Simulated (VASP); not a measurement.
# C (Fd-3m) in VASP: further runs

Runs on C. Level: PBE. Tasks: single point.

All numbers are computed with VASP 6.6.1; they aren't measurements. Logs are shortened: lines on timing, memory, paths and dates and some standing lists are left out, and cuts for length are marked.

### 1 The cell of the first run

The structure is cubic, space group Fd-3m (No. 227). The conventional cell has a = 3.571 Å, b = 3.571 Å, c = 3.571 Å, α = 90.00°, β = 90.00°, γ = 90.00°. C (site symmetry -43m) has 4 C at 1.55 Å within 2.1 Å.

### 2 Single point, PBE (5.69 Å³/atom)

INCAR

```
PREC = Accurate ; ENCUT = 600
EDIFF = 1E-6 ; ISMEAR = 0
SIGMA = 0.05 ; LREAL = F
LASPH = T ; NELM = 120
ALGO = Normal ; ISIF = 2
LWAVE = F ; LCHARG = F
GGA = PE ; NBANDS = 11
GGA_COMPAT = F
```

KPOINTS

```
Automatic mesh
0
Gamma
  10 10 10
```

POSCAR

```
C
1.0
    0.0000000000      1.7856483336      1.7856483336
    1.7856483336      0.0000000000      1.7856483336
    1.7856483336      1.7856483336      0.0000000000
C
2
Direct
    0.7500000000      0.7500000000      0.7500000000
    0.5000000000      0.5000000000      0.5000000000
```

Potentials or basis: VASP PAW PBE potentials, release 64 (C).

Run with:

```
$ cat potpaw_PBE.64/C/POTCAR > POTCAR
$ mpirun -np 1 vasp_std > vasp.out
```

OUTCAR:

```text
PREC = Accurate
   ENCUT = 600
   EDIFF = 1E-6
   ISMEAR = 0
   LREAL = F
   LASPH = T
   NELM = 120
   ISIF = 2
   GGA = PE

 ion  position               nearest neighbor table
   1  0.750  0.750  0.750-   2 1.55   2 1.55   2 1.55   2 1.55
   2  0.500  0.500  0.500-   1 1.55   1 1.55   1 1.55   1 1.55

  LATTYP: Found a face centered cubic cell.
 ALAT       =     3.5712966672

  Lattice vectors:

 A1 = (   0.0000000000,   1.7856483336,   1.7856483336)
 A2 = (   1.7856483336,   0.0000000000,   1.7856483336)
 A3 = (   1.7856483336,   1.7856483336,   0.0000000000)

Analysis of symmetry for initial positions (statically):
=====================================================================
 Subroutine PRICEL returns:
 Original cell was already a primitive cell.

 Routine SETGRP: Setting up the symmetry group for a
 face centered cubic supercell.

 Subroutine GETGRP returns: Found 48 space group operations
 (whereof 24 operations were pure point group operations)
 out of a pool of 48 trial point group operations.

The static configuration has the point symmetry T_d .
 The point group associated with its full space group is O_h .

Analysis of symmetry for dynamics (positions and initial velocities):
=====================================================================
 Subroutine PRICEL returns:
 Original cell was already a primitive cell.

 Routine SETGRP: Setting up the symmetry group for a
 face centered cubic supercell.

 Subroutine GETGRP returns: Found 48 space group operations
 (whereof 24 operations were pure point group operations)
 out of a pool of 48 trial point group operations.

The dynamic configuration has the point symmetry T_d .
 The point group associated with its full space group is O_h .

 Subroutine INISYM returns: Found 48 space group operations
 (whereof 24 operations are pure point group operations),
 and found     1 'primitive' translations

----------------------------------------------------------------------------------------

                                     Primitive cell

  volume of cell :      11.3872

  direct lattice vectors                    reciprocal lattice vectors
     0.000000000  1.785648334  1.785648334    -0.280010342  0.280010342  0.280010342
     1.785648334  0.000000000  1.785648334     0.280010342 -0.280010342  0.280010342
     1.785648334  1.785648334  0.000000000     0.280010342  0.280010342 -0.280010342

  length of vectors
     2.525288091  2.525288091  2.525288091     0.484992138  0.484992138  0.484992138

  position of ions in fractional coordinates (direct lattice)
     0.750000000  0.750000000  0.750000000
     0.500000000  0.500000000  0.500000000

  ion indices of the primitive-cell ions
   primitive index   ion index
                 1           1
                 2           2

----------------------------------------------------------------------------------------

 KPOINTS: Automatic mesh

Automatic generation of k-mesh.
 Grid dimensions read from file:
 generate k-points for:   10   10   10

 Generating k-lattice:

  Cartesian coordinates                     Fractional coordinates (reciprocal lattice)
    -0.028001034  0.028001034  0.028001034     0.100000000  0.000000000  0.000000000
     0.028001034 -0.028001034  0.028001034     0.000000000  0.100000000  0.000000000
     0.028001034  0.028001034 -0.028001034     0.000000000  0.000000000  0.100000000

  Length of vectors
     0.048499214  0.048499214  0.048499214

  Shift w.r.t. Gamma in fractional coordinates (k-lattice)
     0.000000000  0.000000000  0.000000000

 Subroutine IBZKPT returns following result:
 ===========================================

 Found     47 irreducible k-points:

 Following reciprocal coordinates:
            Coordinates               Weight
  0.000000  0.000000  0.000000      1.000000
  0.100000  0.000000  0.000000      8.000000
  0.200000  0.000000  0.000000      8.000000
  0.300000  0.000000  0.000000      8.000000
  0.400000  0.000000  0.000000      8.000000
  0.500000  0.000000  0.000000      4.000000
[... 16 lines left out ...]
  0.300000  0.300000  0.000000      6.000000
  0.400000  0.300000  0.000000     24.000000
 [... further k-points ...]
   k-points           NKPTS =     47   k-points in BZ     NKDIM =     47   number of bands    NBANDS=     11
   number of dos      NEDOS =    301   number of ions     NIONS =      2
   total plane-waves  NPLWV =   8000
   dimension x,y,z NGX =    20 NGY =   20 NGZ =   20
   dimension x,y,z NGXF=    40 NGYF=   40 NGZF=   40
   ions per type =               2
   NGX,Y,Z   is equivalent  to a cutoff of  13.17, 13.17, 13.17 a.u.
   NGXF,Y,Z  is equivalent  to a cutoff of  26.33, 26.33, 26.33 a.u.
 SYSTEM =  unknown system
   PREC   = accura    normal or accurate (medium, high low for compatibility)
   ISTART =      0    job   : 0-new  1-cont  2-samecut
   ICHARG =      2    charge: 1-file 2-atom 10-const
   ISPIN  =      1    spin polarized calculation?
   LNONCOLLINEAR =      F non collinear calculations
   LSORBIT =      F    spin-orbit coupling
   LASPH  =      T    aspherical Exc in radial PAW
   ENCUT  =  600.0 eV  44.10 Ry    6.64 a.u.   5.04  5.04  5.04*2*pi/ulx,y,z
   NELM   =    120;   NELMIN=  2; NELMDL= -5     # of ELM steps
   EDIFF  = 0.1E-05   stopping-criterion for ELM
   LREAL  =      F    real-space projection
   EDIFFG = 0.1E-04   stopping-criterion for IOM
   NSW    =      0    number of steps for IOM
   IBRION =     -1    ionic relax: 0-MD 1-quasi-New 2-CG
   NFREE  =      0    steps in history (QN), initial steepest desc. (CG)
   ISIF   =      2    stress and relaxation
   ISYM   =      2    0-nonsym 1-usesym 2-fastsym
   POTIM  = 0.5000    time-step for ionic-motion
   TEBEG  =    0.0;   TEEND  =   0.0 temperature during run
   PSTRESS=    0.0 pullay stress
   NELECT =       8.0000    total number of electrons
   NUPDOWN=      -1.0000    fix difference up-down
   EMIN   =  10.00;   EMAX   =-10.00  energy-range for DOS
   EFERMI =   0.00;   METHOD = LEGACY
   ISMEAR =     0;   SIGMA  =   0.05  broadening in eV -4-tet -1-fermi 0-gaus
   EFERMI_NEDOS =   21; number of points for ismear=-14 and -15
   IALGO  =     38    algorithm
   IMIX   =      4    mixing-type and parameters
     AMIX     =   0.40;   BMIX     =  1.00
     AMIX_MAG =   1.60;   BMIX_MAG =  1.00
  volume/ion in A,a.u.               =       5.69        38.42
  Fermi-wavevector in a.u.,A,eV,Ry     =   1.455344  2.750201 28.817482  2.118025
  Thomas-Fermi vector in A             =   2.572389
   LORBIT       =      0    0 simple, 1 ext, 2 COOP (PROOUT), +10 PAW based schemes
   GGA     = PE    functional components
   LHFCALC =     F    Hartree Fock is set to
   AEXX    =    0.0000 exact exchange contribution
   IVDW    =     0    specifies the selected vdW correction
   LEPSILON=     F    determine dielectric tensor
   LRPA    =     F    only Hartree local field effects (RPA)
 non-spin polarized calculation
 Gauss-broadening in eV      SIGMA  =   0.05
  energy-cutoff  :      600.00
  volume of cell :       11.39
 maximum number of plane-waves:       392
   NGX =  9   NGY =  9   NGZ =  9

 number of electron       7.9999999 magnetization

 Free energy of the ion-electron system (eV)
  ---------------------------------------------------
  ext. energy  EPLUGINS =         0.00000000
  ---------------------------------------------------
  free energy    TOTEN  =       -18.19042182 eV

  energy without entropy =      -18.19042182  energy(sigma->0) =      -18.19042182

 E-fermi :   9.8903     XC(G=0): -13.2315

 val. band max:        9.6732256679   @ k =   0.0000   0.0000   0.0000
 cond. band min:      13.8348334520   @ k =   0.4000   0.4000   0.0000
 fundamental gap:      4.1616077841
 Fermi energy:         9.8903207187

 k-point     1 :       0.0000    0.0000    0.0000
  band No.  band energies     occupation
      1     -11.7518      2.00000
      2       9.6732      2.00000
      3       9.6732      2.00000
      4       9.6732      2.00000
      5      15.2529      0.00000
      6      15.2529      0.00000
      7      15.2529      0.00000
      8      22.9169      0.00000
      9      28.9193      0.00000
     10      36.1674      0.00000
     11      36.1674      0.00000

 k-point     2 :       0.1000    0.0000    0.0000
  band No.  band energies     occupation
      1     -11.4760      2.00000
      2       8.0027      2.00000
      3       9.2285      2.00000
      4       9.2285      2.00000
      5      15.8367      0.00000
      6      15.8367      0.00000
      7      16.1903      0.00000
      8      23.1574      0.00000
      9      29.3636      0.00000
     10      33.6490      0.00000
     11      33.6490      0.00000

 k-point     3 :       0.2000    0.0000    0.0000
  band No.  band energies     occupation
      1     -10.6528      2.00000
      2       4.8063      2.00000
      3       8.3557      2.00000
      4       8.3557      2.00000
      5      16.9634      0.00000
      6      16.9634      0.00000
      7      17.3849      0.00000
      8      23.8267      0.00000
      9      30.1280      0.00000
     10      32.1382      0.00000
     11      32.1382      0.00000

 k-point     4 :       0.3000    0.0000    0.0000
  band No.  band energies     occupation
      1      -9.3031      2.00000
      2       1.4167      2.00000
      3       7.5677      2.00000
      4       7.5677      2.00000
      5      17.7849      0.00000
      6      17.7849      0.00000
      7      18.0626      0.00000
      8      24.6460      0.00000
      9      30.4600      0.00000
     10      32.3985      0.00000
     11      32.3985      0.00000

 k-point     5 :       0.4000    0.0000    0.0000
  band No.  band energies     occupation
      1      -7.4996      2.00000
      2      -1.7050      2.00000
      3       7.0573      2.00000
      4       7.0573      2.00000
      5      18.0769      0.00000
      6      18.0769      0.00000
      7      18.3768      0.00000
      8      25.1873      0.00000
      9      30.9467      0.00000
     10      34.1552      0.00000
     11      34.1552      0.00000
[... 211 lines left out ...]
 k-point    21 :      -0.3000    0.2000    0.0000
  band No.  band energies     occupation
      1      -7.2181      2.00000
      2       0.0208      2.00000
      3       3.1027      2.00000
      4       6.6919      2.00000
      5      17.6331      0.00000
      6      19.4793      0.00000
      7      21.3493      0.00000
      8      24.0649      0.00000
      9      29.4046      0.00000
     10      30.8025      0.00000
     11      34.3149      0.00000

 k-point    22 :      -0.2000    0.2000    0.0000
  band No.  band energies     occupation
      1      -8.8564      2.00000
      2       2.7109      2.00000
      3       3.6915      2.00000
      4       7.6951      2.00000
      5      18.1398      0.00000
      6      18.2274      0.00000
      7      20.1304      0.00000
      8      23.2774      0.00000
      9      29.6959      0.00000
     10      30.6043      0.00000
     11      33.5628      0.00000

 k-point    23 :       0.3000    0.3000    0.0000
  band No.  band energies     occupation
      1      -8.4893      2.00000
      2       3.6004      2.00000
      3       4.8060      2.00000
      4       4.8060      2.00000
      5      13.8990      0.00000
      6      18.3360      0.00000
      7      22.7256      0.00000
      8      22.7256      0.00000
      9      30.4090      0.00000
     10      32.4758      0.00000
     11      40.3667      0.00000

 k-point    24 :       0.4000    0.3000    0.0000
  band No.  band energies     occupation
      1      -7.1750      2.00000
      2       1.6320      2.00000
      3       3.7126      2.00000
      4       4.3365      2.00000
      5      14.4551      0.00000
      6      17.6773      0.00000
      7      23.7087      0.00000
      8      23.7609      0.00000
      9      31.3281      0.00000
     10      32.5073      0.00000
     11      40.3767      0.00000

 [... further k-points ...]

------------------------ aborting loop because EDIFF is reached ----------------------------------------

  FORCE on cell =-STRESS in cart. coord.  units (eV):
  Direction    XX          YY          ZZ          XY          YZ          ZX
  --------------------------------------------------------------------------------------
  -------------------------------------------------------------------------------------
  Total        0.0069272      0.0069272      0.0069272     -0.0000000     -0.0000000     -0.0000000
  in kB        0.9746565      0.9746565      0.9746565     -0.0000000     -0.0000000     -0.0000000
  external PRESSURE =       0.9746565 kB  Pullay stress =       0.0000000 kB

 VOLUME and BASIS-vectors are now :
 -----------------------------------------------------------------------------
  energy-cutoff  :      600.00
  volume of cell :       11.39
      direct lattice vectors                 reciprocal lattice vectors
     0.000000000  1.785648334  1.785648334    -0.280010342  0.280010342  0.280010342
     1.785648334  0.000000000  1.785648334     0.280010342 -0.280010342  0.280010342
     1.785648334  1.785648334  0.000000000     0.280010342  0.280010342 -0.280010342

 POSITION                                       TOTAL-FORCE (eV/Angst)
 -----------------------------------------------------------------------------------
      2.67847      2.67847      2.67847         0.000000      0.000000      0.000000
      1.78565      1.78565      1.78565        -0.000000     -0.000000     -0.000000
 -----------------------------------------------------------------------------------
    total drift:                                0.000000     -0.000000      0.000000

  FREE ENERGIE OF THE ION-ELECTRON SYSTEM (eV)
  ---------------------------------------------------
  free  energy   TOTEN  =       -18.1904218191 eV

  energy  without entropy=      -18.1904218191  energy(sigma->0) =      -18.19042182
```

It took 5.2 s on 1 thread of Intel Xeon (Emerald Rapids), shared host; peak memory 0.12 GiB.

What came out:

```yaml
Free_energy: -18.1904 eV
Pressure: 0.1 GPa
Band_gap_on_the_k_mesh: 4.16 eV (least direct gap 5.58 eV)
```

Levels at points of the mesh, in eV from the valence-band top:
```
           k point  band 1  band 2  band 3  band 4  band 5  band 6  band 7  band 8  band 9
(0.00, 0.00, 0.00)  -21.42    0.00    0.00    0.00    5.58    5.58    5.58   13.24   19.25
(0.50, 0.00, 0.00)  -15.67  -13.33   -2.79   -2.79    8.44    8.44    8.80   15.66   21.83
(0.50, 0.50, 0.00)  -12.74  -12.74   -6.27   -6.27    4.75    4.75   16.75   16.75   23.15
```

A k mesh can miss the band edges.

### 3 Single point, PBE, non-collinear spin, zero start, spin-orbit coupling (5.69 Å³/atom)

INCAR

```
SYSTEM = C
PREC = Accurate
ENCUT = 600
EDIFF = 1E-6
ISMEAR = 0
SIGMA = 0.05
LREAL = .FALSE.
LASPH = .TRUE.
NELM = 200
ALGO = Normal
ISIF = 2
LWAVE = .FALSE.
LCHARG = .TRUE.
MAGMOM = 0 0 0 0 0 0
LORBIT = 11
LSORBIT = .TRUE.
GGA_COMPAT = .FALSE.
LORBMOM = .TRUE.
GGA = PE
LVHAR = .TRUE.
NBANDS = 20
```

KPOINTS

```
regular mesh
0
G
  12 12 12
  0 0 0
```

POSCAR

```
C
1.0
    0.0000000000      1.7857917767      1.7857917767
    1.7857917767      0.0000000000      1.7857917767
    1.7857917767      1.7857917767      0.0000000000
C
2
Direct
    0.7500000000      0.7500000000      0.7500000000
    0.5000000000      0.5000000000      0.5000000000
```

Potentials or basis: VASP PAW PBE potentials, release 64 (C).

Run with:

```
$ cat potpaw_PBE.64/C/POTCAR > POTCAR
$ mpirun -np 1 vasp_ncl > vasp.out
```

It took 34 s on 1 thread of Intel Xeon 8481C, shared host; peak memory 0.17 GiB.

Results (log left out):

- Free energy: -18.1905 eV
- Pressure: 0.0 GPa
- Net moment: 0.00 μB per cell
- Valence electrons inside the program's atomic spheres: C 2.57

Moments on the atoms (μB; x, y, z):
```
C   0.00 0.00 0.00
C   0.00 0.00 0.00
```
